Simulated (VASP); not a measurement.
# NbCd3 (P6/mmm) in VASP: single point with PBE

Aim: the single point of NbCd3 with PBE.

Everything below comes from runs of VASP 6.6.1. Logs are shortened: lines on timing, memory, paths and dates and some standing lists are left out, and cuts for length are marked.

## 1. The cell of the first run

The structure is hexagonal, space group P6/mmm (No. 191). The conventional cell has a = 4.891 Å, b = 4.891 Å, c = 5.369 Å, α = 90.00°, β = 90.00°, γ = 120.00°. Nb (site symmetry 6/mmm) has 2 Cd at 2.68 Å within 3.5 Å. Cd (site symmetry -6m2) has 6 Cd at 2.82 Å within 3.7 Å. Cd (site symmetry 6/mmm) has 2 Nb at 2.68 Å and 6 Cd at 2.82 Å within 3.5 Å.

The cell was generated, and may not be a known phase.

## 2. Single point, PBE

The input, INCAR:

```
SYSTEM = NbCd3
PREC     = Accurate       ! precision mode
ENCUT    = 500            ! plane-wave cutoff, eV
EDIFF    = 1E-6           ! SCF threshold, eV
ISMEAR   = 0              ! smearing method
SIGMA    = 0.2            ! smearing width, eV
LREAL    = .False.        ! projectors in reciprocal space
LASPH    = .True.         ! aspherical terms in the spheres
NELM     = 120            ! most SCF steps
ALGO     = Normal         ! electronic algorithm
ISIF     = 2              ! what is computed and relaxed
LWAVE    = .False.        ! write WAVECAR
LCHARG   = .False.        ! write CHGCAR
GGA      = PE             ! functional
NBANDS   = 32             ! bands
GGA_COMPAT= .False.
```

The input, KPOINTS:

```
Automatic mesh
0
Gamma
  5 5 4
  0 0 0
```

The input, POSCAR:

```
NbCd3
1.0
    4.8909933936      0.0000000000      0.0000000000
   -2.4454966968      4.2357245286      0.0000000000
    0.0000000000      0.0000000000      5.3687174731
Nb Cd
1 3
Direct
    0.0000000000      0.0000000000      0.0000000000
    0.3333333333      0.6666666667      0.5000000000
    0.6666666667      0.3333333333      0.5000000000
    0.0000000000      0.0000000000      0.5000000000
```

Potentials or basis: VASP PAW PBE potentials, release 64 (Nb_sv, Cd).

On the command line:

```sh
$ cat potpaw_PBE.64/Nb_sv/POTCAR potpaw_PBE.64/Cd/POTCAR > POTCAR
$ mpirun -np 1 vasp_std > vasp.out
```

OUTCAR:

```text
SYSTEM = NbCd3
   PREC = Accurate
   ENCUT = 500
   EDIFF = 1E-6
   ISMEAR = 0
   LREAL = .False.
   LASPH = .True.
   NELM = 120
   ISIF = 2
   GGA = PE

 ion  position               nearest neighbor table
   1  0.000  0.000  0.000-   4 2.68   4 2.68
   2  0.333  0.667  0.500-   4 2.82   3 2.82   3 2.82   4 2.82   4 2.82   3 2.82
   3  0.667  0.333  0.500-   2 2.82   4 2.82   2 2.82   4 2.82   4 2.82   2 2.82
   4  0.000  0.000  0.500-   1 2.68   1 2.68   3 2.82   2 2.82   3 2.82   2 2.82   3 2.82   2 2.82

  LATTYP: Found a hexagonal cell.
 ALAT       =     4.8909933936
 C/A-ratio  =     1.0976742435

  Lattice vectors:

 A1 = (   4.8909933936,   0.0000000000,   0.0000000000)
 A2 = (  -2.4454966968,   4.2357245286,   0.0000000000)
 A3 = (   0.0000000000,   0.0000000000,   5.3687174731)

Analysis of symmetry for initial positions (statically):
=====================================================================
 Subroutine PRICEL returns:
 Original cell was already a primitive cell.

 Routine SETGRP: Setting up the symmetry group for a
 hexagonal supercell.

 Subroutine GETGRP returns: Found 24 space group operations
 (whereof 24 operations were pure point group operations)
 out of a pool of 24 trial point group operations.

The static configuration has the point symmetry D_6h.

Analysis of symmetry for dynamics (positions and initial velocities):
=====================================================================
 Subroutine PRICEL returns:
 Original cell was already a primitive cell.

 Routine SETGRP: Setting up the symmetry group for a
 hexagonal supercell.

 Subroutine GETGRP returns: Found 24 space group operations
 (whereof 24 operations were pure point group operations)
 out of a pool of 24 trial point group operations.

The dynamic configuration has the point symmetry D_6h.

 Subroutine INISYM returns: Found 24 space group operations
 (whereof 24 operations are pure point group operations),
 and found     1 'primitive' translations

----------------------------------------------------------------------------------------

                                     Primitive cell

  volume of cell :     111.2232

  direct lattice vectors                    reciprocal lattice vectors
[... 78 lines left out ...]
   LASPH  =      T    aspherical Exc in radial PAW
   ENCUT  =  500.0 eV  36.75 Ry    6.06 a.u.   8.92  8.92  9.79*2*pi/ulx,y,z
   NELM   =    120;   NELMIN=  2; NELMDL= -5     # of ELM steps
   EDIFF  = 0.1E-05   stopping-criterion for ELM
   LREAL  =      F    real-space projection
   EDIFFG = 0.1E-04   stopping-criterion for IOM
   NSW    =      0    number of steps for IOM
   IBRION =     -1    ionic relax: 0-MD 1-quasi-New 2-CG
   NFREE  =      0    steps in history (QN), initial steepest desc. (CG)
   ISIF   =      2    stress and relaxation
   ISYM   =      2    0-nonsym 1-usesym 2-fastsym
   POTIM  = 0.5000    time-step for ionic-motion
   TEBEG  =    0.0;   TEEND  =   0.0 temperature during run
   PSTRESS=    0.0 pullay stress
   NELECT =      49.0000    total number of electrons
   NUPDOWN=      -1.0000    fix difference up-down
   EMIN   =  10.00;   EMAX   =-10.00  energy-range for DOS
   EFERMI =   0.00;   METHOD = LEGACY
   ISMEAR =     0;   SIGMA  =   0.20  broadening in eV -4-tet -1-fermi 0-gaus
   EFERMI_NEDOS =   21; number of points for ismear=-14 and -15
   IALGO  =     38    algorithm
   IMIX   =      4    mixing-type and parameters
     AMIX     =   0.40;   BMIX     =  1.00
     AMIX_MAG =   1.60;   BMIX_MAG =  1.00
  volume/ion in A,a.u.               =      27.81       187.64
  Fermi-wavevector in a.u.,A,eV,Ry     =   1.245686  2.354004 21.112601  1.551732
  Thomas-Fermi vector in A             =   2.379897
   LORBIT       =      0    0 simple, 1 ext, 2 COOP (PROOUT), +10 PAW based schemes
   GGA     = PE    functional components
   LHFCALC =     F    Hartree Fock is set to
   AEXX    =    0.0000 exact exchange contribution
   IVDW    =     0    specifies the selected vdW correction
   LEPSILON=     F    determine dielectric tensor
   LRPA    =     F    only Hartree local field effects (RPA)
 non-spin polarized calculation
 Gauss-broadening in eV      SIGMA  =   0.20
  energy-cutoff  :      500.00
  volume of cell :      111.22
 maximum number of plane-waves:      2869
 NGX is ok and might be reduce to    36

 number of electron      49.0000025 magnetization

 Free energy of the ion-electron system (eV)
  ---------------------------------------------------
  ext. energy  EPLUGINS =         0.00000000
  ---------------------------------------------------
  free energy    TOTEN  =        -7.29338790 eV

  energy without entropy =       -7.18828340  energy(sigma->0) =       -7.24083565

 E-fermi :   2.5454     XC(G=0):  -9.7322

 val. band max:        2.5188518420   @ k =   0.0000   0.0000   0.2500
 cond. band min:       2.5461514913   @ k =   0.2000  -0.0000   0.2500
 fundamental gap:      0.0272996493
 Fermi energy:         2.5453591948

 k-point     1 :       0.0000    0.0000    0.0000
  band No.  band energies     occupation
      1     -53.0648      2.00000
      2     -29.1694      2.00000
      3     -29.1694      2.00000
      4     -28.9729      2.00000
      5      -7.4579      2.00000
      6      -6.6656      2.00000
[... 514 lines left out ...]
     31       6.5924      0.00000
     32      10.0449      0.00000

------------------------ aborting loop because EDIFF is reached ----------------------------------------

  FORCE on cell =-STRESS in cart. coord.  units (eV):
  Direction    XX          YY          ZZ          XY          YZ          ZX
  --------------------------------------------------------------------------------------
  -------------------------------------------------------------------------------------
  Total        0.2393468      0.2393468      0.3961161      0.0000000      0.0000000      0.0000000
  in kB        3.4478059      3.4478059      5.7060791      0.0000000      0.0000000      0.0000000
  external PRESSURE =       4.2005636 kB  Pullay stress =       0.0000000 kB

 VOLUME and BASIS-vectors are now :
 -----------------------------------------------------------------------------
  energy-cutoff  :      500.00
  volume of cell :      111.22
      direct lattice vectors                 reciprocal lattice vectors
     4.890993394  0.000000000  0.000000000     0.204457442  0.118043559  0.000000000
    -2.445496697  4.235724529  0.000000000     0.000000000  0.236087119  0.000000000
     0.000000000  0.000000000  5.368717473     0.000000000  0.000000000  0.186264225

 POSITION                                       TOTAL-FORCE (eV/Angst)
 -----------------------------------------------------------------------------------
      0.00000      0.00000      0.00000        -0.000000      0.000000     -0.000000
     -0.00000      2.82382      2.68436         0.000000      0.000000      0.000000
      2.44550      1.41191      2.68436        -0.000000      0.000000     -0.000000
      0.00000      0.00000      2.68436        -0.000000      0.000000     -0.000000
 -----------------------------------------------------------------------------------
    total drift:                                0.000000     -0.000000     -0.000000

  FREE ENERGIE OF THE ION-ELECTRON SYSTEM (eV)
  ---------------------------------------------------
  free  energy   TOTEN  =        -7.2933878973 eV

  energy  without entropy=       -7.1882833975  energy(sigma->0) =       -7.24083565
```

OSZICAR:

```text
N       E                     dE             d eps       ncg     rms          rms(c)
DAV:   1     0.417574371450E+03    0.41757E+03   -0.24797E+04   960   0.143E+03
DAV:   2     0.965086768426E+01   -0.40792E+03   -0.39524E+03  1080   0.437E+02
DAV:   3    -0.756987015460E+01   -0.17221E+02   -0.16694E+02  1456   0.868E+01
DAV:   4    -0.812982326356E+01   -0.55995E+00   -0.55499E+00  1344   0.126E+01
DAV:   5    -0.814476436371E+01   -0.14941E-01   -0.14910E-01  1384   0.159E+00    0.901E+00
DAV:   6    -0.752123142774E+01    0.62353E+00   -0.33259E+00  1240   0.113E+01    0.470E+00
DAV:   7    -0.735286974942E+01    0.16836E+00   -0.10341E+00  1288   0.568E+00    0.479E+00
DAV:   8    -0.729366940695E+01    0.59200E-01   -0.19812E-01  1232   0.243E+00    0.159E+00
DAV:   9    -0.729306754493E+01    0.60186E-03   -0.18117E-02  1320   0.115E+00    0.335E-01
DAV:  10    -0.729327305322E+01   -0.20551E-03   -0.92706E-04  1280   0.333E-01    0.109E-01
DAV:  11    -0.729335996242E+01   -0.86909E-04   -0.18686E-04  1176   0.120E-01    0.408E-02
DAV:  12    -0.729338754488E+01   -0.27582E-04   -0.34920E-05  1336   0.417E-02    0.112E-02
DAV:  13    -0.729338789732E+01   -0.35244E-06   -0.57157E-06  1104   0.174E-02
   1 F= -.72933879E+01 E0= -.72408356E+01  d E =-.105104E+00
```

Wall time 33 s (1 thread of Intel Xeon 8481C, shared host); peak memory 0.23 GiB.

Results:

* Free energy: -7.2934 eV
* Pressure: 0.4 GPa
* Band gap on the k mesh: zero (an odd number of electrons rules out a gap without spin polarisation)

The gap in the log of VASP goes by the Fermi energy; the results here count the filled bands.